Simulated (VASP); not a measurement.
Wanted: the native input for a VASP 6.6.1 run.

```
Task                               : single point
Functional                         : PBE0
Potentials or basis                : VASP PAW PBE potentials, release 64 (Zn)
Cutoff                             : 520 eV
k mesh                             : 8 × 8 × 4
Occupations                        : fermi-dirac, width 0.05 eV
Spin                               : no spin polarisation
Dipole correction                  : no
Grid for exact exchange (PRECFOCK) : Normal
Further INCAR settings             : ALGO = Normal; EDIFF = 1e-06; NBANDS = 19
Share of exact exchange            : 0.25
```

The system is Zn.

```xyz
2
Lattice="2.7224 0.0000 0.0000 -1.3612 2.3576 0.0000 0.0000 0.0000 5.0634" Properties=species:S:1:pos:R:3 pbc="T T T"
Zn    1.3612    0.7859    3.7975
Zn    0.0000    1.5718    1.2658
```

The input as run:

POSCAR

```
Zn
1.0
    2.7223662359      0.0000000000      0.0000000000
   -1.3611831179      2.3576383187      0.0000000000
    0.0000000000      0.0000000000      5.0633972761
Zn
2
Direct
    0.6666666667      0.3333333333      0.7500000000
    0.3333333333      0.6666666667      0.2500000000
```

INCAR.step1

```
SYSTEM = Zn
PREC = Accurate ; ENCUT = 520
EDIFF = 1E-5 ; ISMEAR = -1
SIGMA = 0.05 ; LREAL = .False.
LASPH = .True. ; NELM = 60
ALGO = Normal ; ISIF = 2
LWAVE = .True. ; LCHARG = .False.
NBANDS = 19 ; GGA = PE
KPAR = 2
```

INCAR.step2

```
SYSTEM = Zn
PREC = Accurate ; ENCUT = 520
EDIFF = 1E-6 ; ISMEAR = -1
SIGMA = 0.05 ; LREAL = .False.
LASPH = .True. ; NELM = 60
ALGO = Normal ; ISIF = 2
LWAVE = .False. ; LCHARG = .False.
GGA = PE ; LHFCALC = .True.
AEXX = 0.25 ; PRECFOCK = Normal
NBANDS = 19 ; ISTART = 1
KPAR = 2
```

KPOINTS

```
regular mesh
0
Gamma
  8 8 4
  0 0 0
```

Potentials or basis: VASP PAW PBE potentials, release 64 (Zn).

Command:

```sh
$ cat potpaw_PBE.64/Zn/POTCAR > POTCAR
$ cp INCAR.step1 INCAR
$ mpirun -np 2 vasp_std > vasp.out
$ cp INCAR.step2 INCAR
$ mpirun -np 2 vasp_std > vasp.out
```

Results of the run:

| Quantity | Value |
| --- | --- |
| Pressure | -4.5 GPa |
| Band gap on the k mesh | zero (bands 12 and 13 overlap by 5.49 eV) |

Caveat: the cell stands under tension; the PAW data sets were made with another functional, which shifts forces and pressure a little.

It took 59 min on 2 MPI ranks on Intel(R) Xeon(R) Platinum 8488C (Sapphire Rapids) (shared host), peak memory 0.16 GiB a rank.
